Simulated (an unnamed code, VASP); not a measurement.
**One calculation of InP, two programs**

```
In P
1.0
     0.00000    2.95379    2.95379
     2.95379    0.00000    2.95379
     2.95379    2.95379    0.00000
In P
1 1
Direct
  0.00000 0.00000 0.00000
  0.25000 0.25000 0.25000
```

Alike in both runs: task single point; functional r2SCAN50; k mesh 4 × 4 × 4; no spin polarisation.

|  | VASP | unnamed code |
| --- | --- | --- |
| version | VASP 6.6.1 | unnamed code |
| potentials or method | VASP PAW PBE potentials, release 64 (In_d, P) | plane waves |
| plane-wave cutoff (eV) | 520 | 500 |
| occupations | gaussian, width 0.01 eV | fixed |
| valence electrons in the cell | 18 | 18 |

```tsv
	VASP	unnamed code	unnamed code less VASP
gap on the k mesh at the Fermi level (eV)	3.74	3.64	-0.095
pressure (GPa)	-2.6	-2.3	+0.33
```

VASP's potentials were made for PBE, not for r2SCAN50. The unnamed code's warnings: stress exchange threshold loose, stress scf threshold loose.

The k mesh is coarse, so the values compare programs but aren't converged.

How long it took:

|  | VASP | unnamed code |
| --- | --- | --- |
| wall time | not given | 12 s |
| run on | 1 core | 4 threads |
| processor | Intel Xeon Platinum 8259CL (Skylake/Cascade Lake) | Arm Neoverse N1 |
| launch command | `mpirun -np 1 vasp_std > vasp.out` | `dft run input.yaml --threads 4 --pin off --max-ram 3686MiB --backend cpu --events-out ev --progress --plain --runs-dir out` |

Each time is that of a single run on a host shared with other jobs, which can slow it. A run may also have computed things that aren't shown. The unnamed code was a development build. These times show the scale of the cost.
